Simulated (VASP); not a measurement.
Runs of VASP 6.6.1 on H. The structure is that of space group Pm-3m (No. 221), or close to it. The cells are those of the table. 

```csv
task,cell,gap on the mesh (eV),pressure (GPa)
electric field gradients,"a = 1.457 Å, 1 atom",none,-0.5
single point,"a = 1.485 Å, 1 atom",none,-5.8
single point,"a = 1.427 Å, 1 atom",none,6.4
electric field gradients,"a = 1.485 Å, 1 atom",none,-5.8
electric field gradients,"a = 1.447 Å, 1 atom",none,(a)
single point,"a = 1.447 Å, 1 atom",none,1.6
electric field gradients,"a = 1.427 Å, 1 atom",none,6.4
```

Alike in all rows: level PBE; potentials or basis VASP PAW PBE potentials, release 64 (H); no spin polarisation; k mesh 16 × 16 × 16; cutoff (eV) 520; smearing fermi-dirac 0.08 eV.

Problem. Fill in the values left out.

Solution. (a) 1.7.

A gap of «none» marks levels without a gap at the run's occupations.

Cost: 7 timed runs behind this took 1.2 to 1.5 s of wall time each (median 1.4 s), on one MPI rank of Intel Xeon 6975P-C. Launch command: `mpirun -np 1 vasp_std > vasp.out`. The hosts were shared with other jobs, which can slow a run.
